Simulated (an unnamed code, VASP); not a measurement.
# Si16N in VASP and in the unnamed code

```
CELL_PARAMETERS angstrom
0.00000 5.43000 5.43000
5.43000 0.00000 5.43000
5.43000 5.43000 0.00000
ATOMIC_POSITIONS crystal
Si 0.01960 0.98636 0.97868
Si 0.08645 0.13346 0.13655
Si 0.98397 0.00831 0.51035
Si 0.12616 0.13896 0.61204
Si 0.98383 0.50650 0.01304
Si 0.11502 0.61786 0.14439
Si 0.98037 0.51161 0.51852
Si 0.11281 0.63438 0.63884
Si 0.45963 0.99746 0.01681
Si 0.66110 0.13094 0.02358
Si 0.49086 0.04839 0.49676
Si 0.60970 0.14252 0.65015
Si 0.48485 0.49087 0.05635
Si 0.61114 0.63383 0.15683
Si 0.48698 0.51609 0.53241
Si 0.60718 0.64856 0.65510
N 0.56438 0.21940 0.23146
```

Alike in both runs: functional LDA; k mesh 2 × 2 × 2; occupations gaussian, width 0.05 eV; collinear spin.

The unnamed code relaxed the structure, and its values are those at the end. VASP's run is a single point on that final structure, the one shown.

```csv
,VASP,unnamed code
version,VASP 6.6.1,unnamed code
potentials or method,"VASP PAW LDA potentials, release 64 (Si, N)","scalar-relativistic, plane waves, PAW"
plane-wave cutoff (eV),520,420
valence electrons in the cell,69,69
```

|  | VASP | unnamed code | unnamed code less VASP |
| --- | --- | --- | --- |
| rms of the force components (eV/Å) | 0.011 | 0.007 | -0.0039 |
| net moment per atom (μB) | 0.00 | 0.00 | 0.000 |

The unnamed code warns that its potentials were made for another functional, while VASP's fit it. LDA's correlation is that of Perdew and Zunger in VASP and of Perdew and Wang (1992) in the unnamed code. The unnamed code's warnings: filled band counts differ across k points, seeded moment not kept.

The k mesh is coarse, so the values compare programs but aren't converged.

Run times:

- unnamed code: 111 s of wall time on 2 threads of an Arm Neoverse V2, started by `dft run input.yaml --threads 2 --pin off --max-ram 5120MiB --backend cpu --events-out ev --progress --plain --runs-dir out`.

Each time is that of a single run on a shared host, so it is rough. The unnamed code's time covers its whole relaxation, of 19 steps. The unnamed code was a development build.
